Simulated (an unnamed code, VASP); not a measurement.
## Rh in VASP and in the unnamed code

File POSCAR:

```
Rh
1.0
    2.7139867940      0.0000000000      0.0000000000
   -1.3569933970      2.3503863282      0.0000000000
    0.0000000000      0.0000000000      8.8707846198
Rh
4
Direct
    0.0000000000      0.0000000000      0.0000000000
    0.3333333333      0.6666666667      0.2500000000
    0.0000000000      0.0000000000      0.5000000000
    0.6666666667      0.3333333333      0.7500000000
```

File INCAR.step1:

```
  ALGO = Normal
  EDIFF = 1E-5
  ENCUT = 680
  GGA = PE
  GGA_COMPAT = False
  ISMEAR = 1
  LASPH = True
  LCHARG = False
  LREAL = False
  LWAVE = True
  NBANDS = 42
  NELM = 120
  PREC = Accurate
  SIGMA = 0.1
```

The input INCAR.step2:

```
  ALGO = Normal
  EDIFF = 1E-6
  ENCUT = 680
  GGA_COMPAT = False
  ISIF = 2
  ISMEAR = 1
  ISTART = 1
  LASPH = True
  LCHARG = True
  LELF = True
  LMIXTAU = True
  LREAL = False
  LVHAR = True
  LWAVE = False
  METAGGA = R2SCAN
  NBANDS = 42
  NELM = 120
  PREC = Accurate
  SIGMA = 0.1
```

Contents of KPOINTS:

```
k-points
0
Gamma
  10 10 3
```

Input for the unnamed code:

```yaml
crystal:
  lattice:
    - [2.71398679398579, 0.0, 0.0]
    - [-1.356993396992895, 2.3503863282472137, 0.0]
    - [0.0, 0.0, 8.870784619823073]
  atoms:
    - { symbol: Rh, position: [0.0, 0.0, 0.0] }
    - { symbol: Rh, position: [0.3333333333333333, 0.6666666666666666, 0.25] }
    - { symbol: Rh, position: [0.0, 0.0, 0.5] }
    - { symbol: Rh, position: [0.6666666666666666, 0.3333333333333333, 0.75] }
basis:
  ecutwfc: 600.0
kpoints:
  mp_grid:
    grid: [10, 10, 3]
hamiltonian:
  xc: r2scan
scf:
  occupations:
    method: methfessel_paxton
output:
  stress: true
```

Alike in both runs: task single point; functional r2SCAN; k mesh 10 × 10 × 3; no spin polarisation.

|  | VASP | unnamed code |
| --- | --- | --- |
| version | VASP 6.6.1 | unnamed code |
| potentials or method | VASP PAW PBE potentials, release 64 (Rh_sv_GW), cutoff 680 eV | plane waves, PAW |
| occupations | methfessel-paxton of order 1, width 0.1 eV | methfessel-paxton of order 1 |
| valence electrons in the cell | 68 | 68 |

The unnamed code gave:

- pressure (GPa): -7.8
- traceless stress, the component that is largest in VASP (GPa): 0.59

Task: Which values does VASP return?

Result: Pressure (GPa): -7.7; traceless stress, the component that is largest in VASP (GPa): 0.58.

VASP's potentials were made for PBE, not for r2SCAN. The unnamed code's warnings: structure snapped to symmetry.

Time and hardware:

|  | VASP | unnamed code |
| --- | --- | --- |
| wall time | not given | 9.2 s |
| run on | 1 core | 1 thread |
| processor | Intel Xeon Platinum 8488C (Sapphire Rapids) | Arm Neoverse V2 |
| launch command | `mpirun -np 1 vasp_std > vasp.out` | not recorded |

Each run was timed once on a host shared with other jobs, which can slow it. A time includes anything else that the run computed. The unnamed code was a development build. These times show the scale of the cost.
